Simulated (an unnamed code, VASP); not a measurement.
# Na2Al2O: VASP beside the unnamed code

INCAR

```
ALGO     = Normal         # electronic algorithm
EDIFF    = 1E-6           # SCF threshold, eV
EDIFFG   = -0.04          # ionic threshold
ENCUT    = 600            # plane-wave cutoff, eV
GGA      = PE             # functional
IBRION   = 2              # ionic algorithm
ISIF     = 3              # what is computed and relaxed
ISMEAR   = 0              # smearing method
LASPH    = True           # aspherical terms in the spheres
LCHARG   = False          # write CHGCAR
LREAL    = False          # projectors in reciprocal space
LWAVE    = False          # write WAVECAR
NELM     = 80             # most SCF steps
NSW      = 90             # ionic steps
PREC     = Accurate       # precision mode
SIGMA    = 0.1            # smearing width, eV
```

KPOINTS

```
k-points
0
Gamma
  6 6 4
```

File POSCAR:

```
Na2Al2O
1.0
    4.5681688800      0.0000000000      0.0000000000
   -2.2840844400      3.9561503000      0.0000000000
    0.0000000000      0.0000000000      5.0284879700
Na Al O
2 2 1
Direct
    0.3333333300      0.6666666700      0.1445680600
    0.6666666700      0.3333333300      0.1445680600
    0.3333333300      0.6666666700      0.6581900900
    0.6666666700      0.3333333300      0.6581900900
    0.0000000000      0.0000000000      0.1795685500
```

Input for the unnamed code:

```yaml
crystal:
  lattice:
    - [4.56816888, 0.0, 0.0]
    - [-2.28408444, 3.9561503, 0.0]
    - [0.0, 0.0, 5.02848797]
  atoms:
    - { symbol: Na, position: [0.33333333, 0.66666667, 0.14456806] }
    - { symbol: Na, position: [0.66666667, 0.33333333, 0.14456806] }
    - { symbol: Al, position: [0.33333333, 0.66666667, 0.65819009] }
    - { symbol: Al, position: [0.66666667, 0.33333333, 0.65819009] }
    - { symbol: O, position: [0.0, 0.0, 0.17956855] }
basis:
  ecutwfc: 420
kpoints:
  mp_grid: { grid: [6, 6, 4] }
hamiltonian:
  xc: pbe
scf:
  occupations: { method: gaussian, width: 0.1 }
  lower_state_search: "off"
output:
  forces: true
  stress: true
  eigenvalues: true
relax:
  adjacent_minimum: "off"
  f_tol: 0.04
  max_steps: 70
  cell: { stress_tol: 0.4 }
```

Alike in both runs: task relaxation of cell and atoms; functional PBE; k mesh 6 × 6 × 4; occupations gaussian, width 0.1 eV; no spin polarisation.

|  | VASP | unnamed code |
| --- | --- | --- |
| version | VASP 6.6.1 | unnamed code |
| potentials or method | VASP PAW PBE potentials, release 64 (Na_pv, Al, O), cutoff 600 eV | scalar-relativistic, plane waves, PAW |
| valence electrons in the cell | 26 | 30 |

The unnamed code gave:

```
gap on the k mesh at the Fermi level, each at its own relaxed structure (eV) : none
relaxed volume (Å³/atom)                                                     : 22.40
relaxed length of the cell vector where the two differ most in proportion (Å)              : 6.822
```

Problem. Which values does VASP return?

Solution. gap on the k mesh at the Fermi level, each at its own relaxed structure (eV): none; relaxed volume (Å³/atom): 21.87; relaxed length of the cell vector where the two differ most in proportion (Å): 6.664.

A gap of «none» marks a metal or a gap that the smearing closes. VASP's potentials hold 26 valence electrons a cell and the unnamed code's 30, so a difference there can come from the potentials and not from the codes.

Noted on VASP's run: the volume moved by over 15 %.

Time and hardware:

|  | VASP | unnamed code |
| --- | --- | --- |
| wall time | not given | 54 s |
| run on | 1 core | 1 thread |
| processor | Intel Xeon 8259CL | Arm Neoverse V1 |
| launch command | `mpirun -np 1 vasp_std > vasp.out` | `dft run input.yaml --threads 1 --pin off --max-ram 2560MiB --backend cpu --events-out ev --progress --plain --runs-dir out` |

Each time is that of a single run on a host shared with other jobs, which can slow it. The unnamed code's time covers its whole relaxation, of 11 steps. The unnamed code was a development build. These times show the scale of the cost.
